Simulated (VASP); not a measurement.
Wanted: the native input for a VASP 6.6.1 run.

```
Task                   : single point
Functional             : PBE
Potentials or basis    : VASP PAW PBE potentials, release 64 (Rh_pv, H)
Cutoff                 : 520 eV
k mesh                 : 2 × 2 × 2
Occupations            : methfessel-paxton, width 0.1 eV
Spin                   : no spin polarisation
Dipole correction      : no
Further INCAR settings : LREAL = Auto; ALGO = Normal; EDIFF = 1e-07; NBANDS = 518
```

The structure of HRh64 (a cell with a defect) lies in POSCAR:

```
HRh64
1.0
    0.0000000000      7.6592697700      7.6592697700
    7.6592697700      0.0000000000      7.6592697700
    7.6592697700      7.6592697700      0.0000000000
Rh H
64 1
Direct
    0.0000488683     -0.0003467586     -0.0000387168
    0.0000553475     -0.0003391608      0.2504346647
   -0.0001928186      0.0001308989      0.5001951347
   -0.0002112000      0.0001381630      0.7499809698
   -0.0026237895      0.2474984599      0.0025989824
   -0.0006531196      0.2494452131      0.2517837396
   -0.0001975537      0.2499411765      0.5001601599
   -0.0006550805      0.2494511588      0.7494809952
   -0.0025762604      0.5025237362      0.0025687178
    0.0000420667      0.4998976399      0.2504139053
    0.0000746109      0.4998810795      0.4997235841
   -0.0025930184      0.5025402693      0.7475660975
    0.0000635052      0.7503596431     -0.0000581958
   -0.0003915182      0.7501207131      0.2502050337
    0.0000759706      0.7503538002      0.4997478141
   -0.0006273453      0.7517461193      0.7494882318
    0.2504881200     -0.0017078549      0.0006480217
    0.2497893820     -0.0003414532      0.2504292617
    0.2502410160     -0.0000772426      0.4999747723
    0.2497479116     -0.0003327012      0.7502447026
    0.2524471384      0.2474859934      0.0025960503
    0.2497708431      0.2501305070      0.2504271205
    0.2497723496      0.2501535278      0.4997086280
    0.2524767905      0.2474620391      0.7475029786
    0.2504949811      0.5005770507      0.0006357963
    0.2500292250      0.5001084036      0.2499764721
    0.2505081959      0.5005837290      0.4983389658
    0.2524699339      0.5025848970      0.7475047772
    0.2500103911      0.7498744570      0.0002277799
    0.2500429684      0.7499146592      0.2499812047
    0.2497951329      0.7503887510      0.4997031815
    0.2497866105      0.7503852849      0.7501965519
    0.5002736987     -0.0003362538     -0.0000749813
    0.4999367272      0.0000009531      0.2500966159
    0.4999206454      0.0000206894      0.5001023560
    0.5002785604     -0.0003657778      0.7502478935
    0.5002668516      0.2501565142     -0.0000794671
    0.5000185970      0.2497176557      0.2501799369
    0.5003103697      0.2501408798      0.4997299754
    0.5016707157      0.2494477540      0.7494779640
    0.4997841904      0.5001002437      0.0002084602
    0.4998312233      0.5001084213      0.2499657815
    0.5003023590      0.4998435133      0.4997222234
    0.5002888215      0.4998795120      0.7502107517
    0.4998145997      0.7498890674      0.0001964899
    0.5000308294      0.7501089564      0.2501844659
    0.4999342070      0.7500273532      0.5000808281
    0.5000003098      0.7501048620      0.7498036289
    0.7498049089     -0.0000956673      0.0004009961
    0.7498995453      0.0000087666      0.2501099130
    0.7498148143     -0.0001104824      0.5000210777
    0.7500475156      0.0001017121      0.7499924546
    0.7495403875      0.2501448440     -0.0000306182
    0.7495767101      0.2501368856      0.2504440057
    0.7500617701      0.2498918266      0.5001856265
    0.7500303356      0.2499277184      0.7499683497
    0.7482228612      0.5005767054      0.0006438923
    0.7495857709      0.4998802710      0.2504153496
    0.7498209245      0.5003466139      0.4999730347
    0.7495681619      0.4998852638      0.7502413763
    0.7495734964      0.7503489374     -0.0000420126
    0.7498902357      0.7500363640      0.2501112740
    0.7498995263      0.7500359699      0.5000988622
    0.7495619855      0.7503432204      0.7502499525
    0.1253045902      0.3747608285      0.8748013289
```

One way to write it, as run:

INCAR

```
PREC     = Accurate       # precision mode
ENCUT    = 520            # plane-wave cutoff, eV
EDIFF    = 1E-7           # SCF threshold, eV
ISMEAR   = 1              # smearing method
SIGMA    = 0.1            # smearing width, eV
LREAL    = Auto         
LASPH    = True           # aspherical terms in the spheres
NELM     = 100            # most SCF steps
ALGO     = Normal         # electronic algorithm
ISIF     = 2              # what is computed and relaxed
LWAVE    = False          # write WAVECAR
LCHARG   = False          # write CHGCAR
GGA      = PE             # functional
NBANDS   = 518            # bands
KPAR     = 2            
NCORE    = 2
```

KPOINTS

```
Automatic mesh
0
Gamma
  2 2 2
```

Potentials or basis: VASP PAW PBE potentials, release 64 (Rh_pv, H).

Command:

```console
$ cat potpaw_PBE.64/Rh_pv/POTCAR potpaw_PBE.64/H/POTCAR > POTCAR
$ mpirun -np 8 vasp_std > vasp.out
```

Results of the run:

| Quantity | Value |
| --- | --- |
| Pressure | 1.5 GPa |
| Largest force | 0.009 eV/Å |
| Band gap on the k mesh | zero (an odd number of electrons rules out a gap without spin polarisation) |

Wall time 51 min on 8 MPI ranks on Intel(R) Xeon(R) Platinum 8488C (Sapphire Rapids), with other jobs on the host, peak memory 0.84 GiB a rank.
